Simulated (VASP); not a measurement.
# W3C4 in VASP: single point with PBEsol

Aim: the single point of W3C4 with PBEsol.

Everything below comes from runs of VASP 6.6.1. Logs are shortened: lines on timing, memory, paths and dates and some standing lists are left out, and cuts for length are marked.

## Step 1: The cell of the first run

The cell holds a slab with vacuum, 7 atoms: a = 2.898 Å, b = 2.898 Å, c = 28.474 Å, α = 90.00°, β = 90.00°, γ = 120.00°.

## Step 2: Single point, PBEsol

The input, INCAR:

```
SYSTEM = W3C4
PREC = Accurate
ENCUT = 520
EDIFF = 1E-6
ISMEAR = 1
SIGMA = 0.1
LREAL = .FALSE.
LASPH = .TRUE.
NELM = 120
ALGO = Normal
ISIF = 2
LWAVE = .FALSE.
LCHARG = .FALSE.
LDIPOL = .TRUE.
IDIPOL = 3
DIPOL = 0.5 0.5 0.351
GGA = PS
NBANDS = 38
GGA_COMPAT = .FALSE.
NELMDL = -8
```

The input, KPOINTS:

```
regular mesh
0
G
  15 15 1
  0 0 0
```

The input, POSCAR:

```
W3C4
1.0
    1.4491942662      2.5100780991      0.0000000000
   -2.8983885324      0.0000000000      0.0000000000
    0.0000000000      0.0000000000     28.4741247812
C W
4 3
Direct
    0.6666666667      0.3333333333      0.2107176268
    0.6666666667      0.3333333333      0.3020324970
    0.6666666667      0.3333333333      0.4000525794
    0.6666666667      0.3333333333      0.4972003704
    0.0000000000      0.0000000000      0.2491517927
    0.0000000000      0.0000000000      0.3504542415
    0.0000000000      0.0000000000      0.4495704026
```

Potentials or basis: VASP PAW PBE potentials, release 64 (C, W_sv).

Command:

```bash
$ cat potpaw_PBE.64/C/POTCAR potpaw_PBE.64/W_sv/POTCAR > POTCAR
$ mpirun -np 1 vasp_std > vasp.out
```

OUTCAR:

```text
SYSTEM = W3C4
   PREC = Accurate
   ENCUT = 520
   EDIFF = 1E-6
   ISMEAR = 1
   LREAL = .FALSE.
   LASPH = .TRUE.
   NELM = 120
   ISIF = 2
   GGA = PS
   NELMDL = -8

 ion  position               nearest neighbor table
   1  0.667  0.333  0.211-   5 2.00   5 2.00   5 2.00
   2  0.667  0.333  0.302-   6 2.17   6 2.17   6 2.17   5 2.25   5 2.25   5 2.25
   3  0.667  0.333  0.400-   7 2.19   7 2.19   7 2.19   6 2.19   6 2.19   6 2.19
   4  0.667  0.333  0.497-   7 2.15   7 2.15   7 2.15
   5  0.000  0.000  0.249-   1 2.00   1 2.00   1 2.00   2 2.25   2 2.25   2 2.25   6 2.88
   6  0.000  0.000  0.350-   2 2.17   2 2.17   2 2.17   3 2.19   3 2.19   3 2.19   7 2.82   5 2.88

   7  0.000  0.000  0.450-   4 2.15   4 2.15   4 2.15   3 2.19   3 2.19   3 2.19   6 2.82

  LATTYP: Found a hexagonal cell.
 ALAT       =     2.8983885324
 C/A-ratio  =     9.8241227713

  Lattice vectors:

 A1 = (   1.4491942662,   2.5100780991,   0.0000000000)
 A2 = (  -2.8983885324,   0.0000000000,   0.0000000000)
 A3 = (   0.0000000000,   0.0000000000,  28.4741247812)

Analysis of symmetry for initial positions (statically):
=====================================================================
 Subroutine PRICEL returns:
 Original cell was already a primitive cell.

 Routine SETGRP: Setting up the symmetry group for a
 hexagonal supercell.

 Subroutine GETGRP returns: Found  6 space group operations
 (whereof  6 operations were pure point group operations)
 out of a pool of 24 trial point group operations.

The static configuration has the point symmetry C_3v.

Analysis of symmetry for dynamics (positions and initial velocities):
=====================================================================
 Subroutine PRICEL returns:
 Original cell was already a primitive cell.

 Routine SETGRP: Setting up the symmetry group for a
 hexagonal supercell.

 Subroutine GETGRP returns: Found  6 space group operations
 (whereof  6 operations were pure point group operations)
 out of a pool of 24 trial point group operations.

The dynamic configuration has the point symmetry C_3v.

 Subroutine INISYM returns: Found  6 space group operations
 (whereof  6 operations are pure point group operations),
 and found     1 'primitive' translations

----------------------------------------------------------------------------------------

                                     Primitive cell

  volume of cell :     207.1544

  direct lattice vectors                    reciprocal lattice vectors
     1.449194266  2.510078099  0.000000000     0.000000000  0.398393978  0.000000000
    -2.898388532  0.000000000  0.000000000    -0.345019306  0.199196989  0.000000000
     0.000000000  0.000000000 28.474124781     0.000000000  0.000000000  0.035119604

  length of vectors
     2.898388532  2.898388532 28.474124781     0.398393978  0.398393978  0.035119604

  position of ions in fractional coordinates (direct lattice)
     0.666666667  0.333333333  0.210717627
     0.666666667  0.333333333  0.302032497
     0.666666667  0.333333333  0.400052579
     0.666666667  0.333333333  0.497200370
     0.000000000  0.000000000  0.249151793
     0.000000000  0.000000000  0.350454242
     0.000000000  0.000000000  0.449570403

  ion indices of the primitive-cell ions
   primitive index   ion index
                 1           1
                 2           2
                 3           3
                 4           4
                 5           5
                 6           6
                 7           7

----------------------------------------------------------------------------------------

 KPOINTS: regular mesh

Automatic generation of k-mesh.
 Grid dimensions read from file:
 generate k-points for:   15   15    1

 Generating k-lattice:

  Cartesian coordinates                     Fractional coordinates (reciprocal lattice)
     0.000000000  0.026559599  0.000000000     0.066666667  0.000000000  0.000000000
    -0.023001287  0.013279799  0.000000000     0.000000000  0.066666667  0.000000000
     0.000000000  0.000000000  0.035119604     0.000000000  0.000000000  1.000000000

  Length of vectors
     0.026559599  0.026559599  0.035119604

  Shift w.r.t. Gamma in fractional coordinates (k-lattice)
     0.000000000  0.000000000  0.000000000

 Subroutine IBZKPT returns following result:
 ===========================================

 Found     27 irreducible k-points:

 Following reciprocal coordinates:
            Coordinates               Weight
  0.000000  0.000000  0.000000      1.000000
  0.066667  0.000000  0.000000      6.000000
  0.133333  0.000000  0.000000      6.000000
  0.200000  0.000000  0.000000      6.000000
  0.266667  0.000000  0.000000      6.000000
  0.333333  0.000000  0.000000      6.000000
[... 16 lines left out ...]
  0.333333  0.200000  0.000000     12.000000
  0.400000  0.200000  0.000000      6.000000
 [... further k-points ...]
   k-points           NKPTS =     27   k-points in BZ     NKDIM =     27   number of bands    NBANDS=     38
   number of dos      NEDOS =    301   number of ions     NIONS =      7
   total plane-waves  NPLWV = 124416
   dimension x,y,z NGX =    24 NGY =   24 NGZ =  216
   dimension x,y,z NGXF=    48 NGYF=   48 NGZF=  432
   ions per type =               4   3
   NGX,Y,Z   is equivalent  to a cutoff of  13.77, 13.77, 12.61 a.u.
   NGXF,Y,Z  is equivalent  to a cutoff of  27.53, 27.53, 25.22 a.u.
 SYSTEM =  W3C4
   PREC   = accura    normal or accurate (medium, high low for compatibility)
   ISTART =      0    job   : 0-new  1-cont  2-samecut
   ICHARG =      2    charge: 1-file 2-atom 10-const
   ISPIN  =      1    spin polarized calculation?
   LNONCOLLINEAR =      F non collinear calculations
   LSORBIT =      F    spin-orbit coupling
   LASPH  =      T    aspherical Exc in radial PAW
   ENCUT  =  520.0 eV  38.22 Ry    6.18 a.u.   5.39  5.39 52.94*2*pi/ulx,y,z
   NELM   =    120;   NELMIN=  2; NELMDL= -8     # of ELM steps
   EDIFF  = 0.1E-05   stopping-criterion for ELM
   LREAL  =      F    real-space projection
   EDIFFG = 0.1E-04   stopping-criterion for IOM
   NSW    =      0    number of steps for IOM
   IBRION =     -1    ionic relax: 0-MD 1-quasi-New 2-CG
   NFREE  =      0    steps in history (QN), initial steepest desc. (CG)
   ISIF   =      2    stress and relaxation
   ISYM   =      2    0-nonsym 1-usesym 2-fastsym
   POTIM  = 0.5000    time-step for ionic-motion
   TEBEG  =    0.0;   TEEND  =   0.0 temperature during run
   PSTRESS=    0.0 pullay stress
   NELECT =      58.0000    total number of electrons
   NUPDOWN=      -1.0000    fix difference up-down
   EMIN   =  10.00;   EMAX   =-10.00  energy-range for DOS
   EFERMI =   0.00;   METHOD = LEGACY
   ISMEAR =     1;   SIGMA  =   0.10  broadening in eV -4-tet -1-fermi 0-gaus
   EFERMI_NEDOS =   21; number of points for ismear=-14 and -15
   IALGO  =     38    algorithm
   IMIX   =      4    mixing-type and parameters
     AMIX     =   0.40;   BMIX     =  1.00
     AMIX_MAG =   1.60;   BMIX_MAG =  1.00
  volume/ion in A,a.u.               =      29.59       199.71
  Fermi-wavevector in a.u.,A,eV,Ry     =   1.070992  2.023881 15.606197  1.147023
  Thomas-Fermi vector in A             =   2.206719
   LORBIT       =      0    0 simple, 1 ext, 2 COOP (PROOUT), +10 PAW based schemes
   GGA     = PS    functional components
   LHFCALC =     F    Hartree Fock is set to
   AEXX    =    0.0000 exact exchange contribution
   IVDW    =     0    specifies the selected vdW correction
   LEPSILON=     F    determine dielectric tensor
   LRPA    =     F    only Hartree local field effects (RPA)
 non-spin polarized calculation
 Methfessel and Paxton  Order N= 1 SIGMA  =   0.10
  energy-cutoff  :      520.00
  volume of cell :      207.15
 maximum number of plane-waves:      5673
 NGX is ok and might be reduce to    24
   NGX = 11   NGY = 11   NGZ =105

 dipolmoment           0.000000      0.000000      0.399170 electrons x Angstroem

 number of electron      58.0000001 magnetization

 dipolmoment           0.000000      0.000000     -0.004682 electrons x Angstroem

 Free energy of the ion-electron system (eV)
  ---------------------------------------------------
  ext. energy  EPLUGINS =         0.00000000
  ---------------------------------------------------
  free energy    TOTEN  =       -75.01259856 eV

  energy without entropy =      -75.01361985  energy(sigma->0) =      -75.01293899

 E-fermi :  -0.7106     XC(G=0):  -5.2039

 val. band max:       -0.7412127629   @ k =   0.4000   0.1333   0.0000
 cond. band min:      -0.6454144550   @ k =   0.0000   0.0000   0.0000
 fundamental gap:      0.0957983079
 Fermi energy:        -0.7106479259

 k-point     1 :       0.0000    0.0000    0.0000
  band No.  band energies     occupation
      1     -74.5081      2.00000
      2     -74.4384      2.00000
      3     -74.4355      2.00000
      4     -39.1027      2.00000
      5     -38.7815      2.00000
      6     -38.5728      2.00000
[... 30 lines left out ...]
     37       4.1596      0.00000
     38       4.9801      0.00000

 k-point     2 :       0.0667    0.0000    0.0000
  band No.  band energies     occupation
      1     -74.5055      2.00000
      2     -74.4357      2.00000
      3     -74.4328      2.00000
      4     -39.0953      2.00000
      5     -38.7751      2.00000
      6     -38.5675      2.00000
[... 30 lines left out ...]
     37       4.3630      0.00000
     38       4.8610      0.00000
[... 859 lines left out ...]
     37       4.8379      0.00000
     38       5.1367      0.00000

 k-point    24 :       0.4000    0.2000    0.0000
  band No.  band energies     occupation
      1     -74.4424      2.00000
      2     -74.3710      2.00000
      3     -74.3680      2.00000
      4     -39.2153      2.00000
      5     -39.1311      2.00000
      6     -39.0659      2.00000
[... 30 lines left out ...]
     37       5.1238      0.00000
     38       5.3016      0.00000

 [... further k-points ...]

------------------------ aborting loop because EDIFF is reached ----------------------------------------

 vacuum level on the upper side and lower side of the slab       (xc-potential included)        -0.260        -0.144

  FORCE on cell =-STRESS in cart. coord.  units (eV):
  Direction    XX          YY          ZZ          XY          YZ          ZX
  --------------------------------------------------------------------------------------
  -------------------------------------------------------------------------------------
  Total        4.3104380      4.3104380     -2.8567749      0.0000000     -0.0000000      0.0000000
  in kB       33.3378635     33.3378635    -22.0949171      0.0000000     -0.0000000      0.0000000
  external PRESSURE =      14.8602700 kB  Pullay stress =       0.0000000 kB

 VOLUME and BASIS-vectors are now :
 -----------------------------------------------------------------------------
  energy-cutoff  :      520.00
  volume of cell :      207.15
      direct lattice vectors                 reciprocal lattice vectors
     1.449194266  2.510078099  0.000000000     0.000000000  0.398393978  0.000000000
    -2.898388532  0.000000000  0.000000000    -0.345019306  0.199196989  0.000000000
     0.000000000  0.000000000 28.474124781     0.000000000  0.000000000  0.035119604

 POSITION                                       TOTAL-FORCE (eV/Angst)
 -----------------------------------------------------------------------------------
      0.00000      1.67339      6.00000         0.000000      0.000000     -0.204438
      0.00000      1.67339      8.60011         0.000000      0.000000     -0.014450
      0.00000      1.67339     11.39115        -0.000000     -0.000000     -0.742852
      0.00000      1.67339     14.15735        -0.000000     -0.000000     -4.102755
      0.00000      0.00000      7.09438        -0.000000     -0.000000      0.067386
      0.00000      0.00000      9.97888         0.000000      0.000000     -0.226422
      0.00000      0.00000     12.80112         0.000000     -0.000000      5.223530
 -----------------------------------------------------------------------------------
    total drift:                               -0.000000     -0.000000      0.000181

  FREE ENERGIE OF THE ION-ELECTRON SYSTEM (eV)
  ---------------------------------------------------
  free  energy   TOTEN  =       -75.0125985553 eV

  energy  without entropy=      -75.0136198526  energy(sigma->0) =      -75.01293899

 vacuum level on the upper side and lower side of the slab         5.307         5.423
```

Run time: 7.1 min. Hardware: 1 thread of Intel Xeon (Emerald Rapids), shared host; peak memory 0.44 GiB.

What came out:

* Free energy: -75.0126 eV
* Largest force: 5.224 eV/Å
* Band gap on the k mesh: zero (bands 29 and 30 overlap by 0.77 eV)

Forces in eV/Å, atoms in the order of the input:
```
C    0.000  0.000 -0.204
C    0.000  0.000 -0.014
C    0.000  0.000 -0.743
C    0.000  0.000 -4.103
W    0.000  0.000  0.067
W    0.000  0.000 -0.226
W    0.000  0.000  5.224
```

Caveat: the PAW data sets were made with another functional, which shifts forces and pressure a little; spin-orbit coupling is left out, which moves the levels of the heavy elements.

The gap in the log of VASP goes by the Fermi energy; the results here count the filled bands.